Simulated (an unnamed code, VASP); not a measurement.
# Two plane-wave programs on MgZn3O4

```
CELL_PARAMETERS angstrom
3.05114 0.00000 0.00000
0.00000 3.05114 0.00000
0.00000 0.00000 8.61771
ATOMIC_POSITIONS crystal
Mg 0.00000 0.00000 0.00000
Zn 0.50000 0.50000 0.24981
Zn 0.00000 0.00000 0.50000
Zn 0.50000 0.50000 0.75019
O 0.00000 0.00000 0.24764
O 0.50000 0.50000 0.50000
O 0.00000 0.00000 0.75236
O 0.50000 0.50000 0.00000
```

Alike in both runs: functional PBE; k mesh 6 × 6 × 2; occupations gaussian, width 0.1 eV; no spin polarisation.

The unnamed code relaxed the structure, and its values are those at the end. VASP's run is a single point on that final structure, the one shown.

|  | VASP | unnamed code |
| --- | --- | --- |
| version | VASP 6.6.1 | unnamed code |
| potentials or method | VASP PAW PBE potentials, release 64 (Mg, Zn, O), cutoff 520 eV | scalar-relativistic, plane waves, PAW |
| valence electrons in the cell | 62 | 70 |

```csv
,VASP,unnamed code,unnamed code less VASP
gap on the k mesh at the Fermi level (eV),1.11,1.14,+0.030
least direct gap on the mesh (eV),2.26,2.29,+0.024
pressure (GPa),0.5,0.0,-0.47
rms of the force components (eV/Å),0.013,0.003,-0.0106
```

VASP's potentials hold 62 valence electrons a cell and the unnamed code's 70, so a difference there can come from the potentials and not from the codes.

Cost of the runs:

|  | unnamed code | VASP |
| --- | --- | --- |
| wall time | 21 s | not given |
| run on | 1 thread | 1 core |
| processor | Intel Xeon 6975P-C (Granite Rapids) | Intel Xeon 6975P-C (Granite Rapids) |
| launch command | `dft run input.yaml --threads 1 --pin off --max-ram 2560MiB --backend cpu --events-out ev --progress --plain --runs-dir out` | `mpirun -np 1 vasp_std > vasp.out` |

Each time is that of a single run on a host shared with other jobs, which can slow it. The unnamed code's time covers its whole relaxation, of 7 steps. The unnamed code was a development build. These times show the scale of the cost.
